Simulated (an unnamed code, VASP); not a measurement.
**One calculation of TiBH, two programs**

Contents of INCAR:

```
SYSTEM = TiBH
ALGO = Normal
EDIFF = 1E-7
EDIFFG = -0.01
ENCUT = 600
GGA = PE
IBRION = 2
ISIF = 3
ISMEAR = 0
LASPH = .True.
LCHARG = .False.
LREAL = .False.
LWAVE = .False.
NELM = 60
NSW = 100
PREC = Accurate
SIGMA = 0.1
```

File KPOINTS:

```
k-points
0
Gamma
  15 15 6
  0 0 0
```

File POSCAR:

```
TiBH
1.0
    3.0476446420      0.0000000000      0.0000000000
   -1.5238223210      2.6393376817      0.0000000000
    0.0000000000      0.0000000000      5.8289421777
Ti B H
2 2 2
Direct
    0.0000000000      0.0000000000      0.7343118562
    0.0000000000      0.0000000000      0.2656881438
    0.3333333333      0.6666666667      0.0000000000
    0.6666666667      0.3333333333      0.0000000000
    0.3333333333      0.6666666667      0.5000000000
    0.6666666667      0.3333333333      0.5000000000
```

Input for the unnamed code:

```yaml
crystal:
  lattice:
    - [3.047644642, 0.0, 0.0]
    - [-1.523822321, 2.6393376817, 0.0]
    - [0.0, 0.0, 5.8289421777]
  atoms:
    - { symbol: Ti, position: [0.0, 0.0, 0.7343118562] }
    - { symbol: Ti, position: [0.0, 0.0, 0.2656881438] }
    - { symbol: B, position: [0.3333333333, 0.6666666667, 0.0] }
    - { symbol: B, position: [0.6666666667, 0.3333333333, 0.0] }
    - { symbol: H, position: [0.3333333333, 0.6666666667, 0.5] }
    - { symbol: H, position: [0.6666666667, 0.3333333333, 0.5] }
basis:
  ecutwfc: 420
kpoints:
  mp_grid: { grid: [15, 15, 6] }
hamiltonian:
  xc: pbe
scf:
  occupations: { method: gaussian, width: 0.1 }
output:
  forces: true
  stress: true
  eigenvalues: true
  write_density: true
  write_potential: true
  elf: true
  volumetric_format: npy
relax:
  adjacent_minimum: "off"
  f_tol: 0.01
  max_steps: 80
  cell: { stress_tol: 0.05 }
```

Alike in both runs: task relaxation of cell and atoms; functional PBE; k mesh 15 × 15 × 6; occupations gaussian, width 0.1 eV; no spin polarisation.

```csv
,VASP,unnamed code
version,VASP 6.6.1,unnamed code
potentials or method,"VASP PAW PBE potentials, release 64 (Ti_sv, B, H)","scalar-relativistic, plane waves, PAW"
plane-wave cutoff (eV),600,420
valence electrons in the cell,32,32
```

VASP gave:

* gap on the k mesh at the Fermi level, each at its own relaxed structure (eV): none
* relaxed volume (Å³/atom): 7.83
* relaxed length of the cell vector where the two differ most in proportion (Å): 5.817

Which values does the unnamed code return?

gap on the k mesh at the Fermi level, each at its own relaxed structure (eV): none; relaxed volume (Å³/atom): 7.82; relaxed length of the cell vector where the two differ most in proportion (Å): 5.815.

A gap of «none» marks a metal or a gap that the smearing closes.

Time and hardware:

- unnamed code: 34 s of wall time on 1 thread of an Arm Neoverse V1, started by `dft run input.yaml --threads 1 --pin off --max-ram 2048MiB --backend cpu --events-out ev --progress --plain --runs-dir out`.

Each run was timed once on a shared host, so it is rough. The unnamed code's time covers its whole relaxation, of 5 steps. The unnamed code was a development build. These times show the scale of the cost.
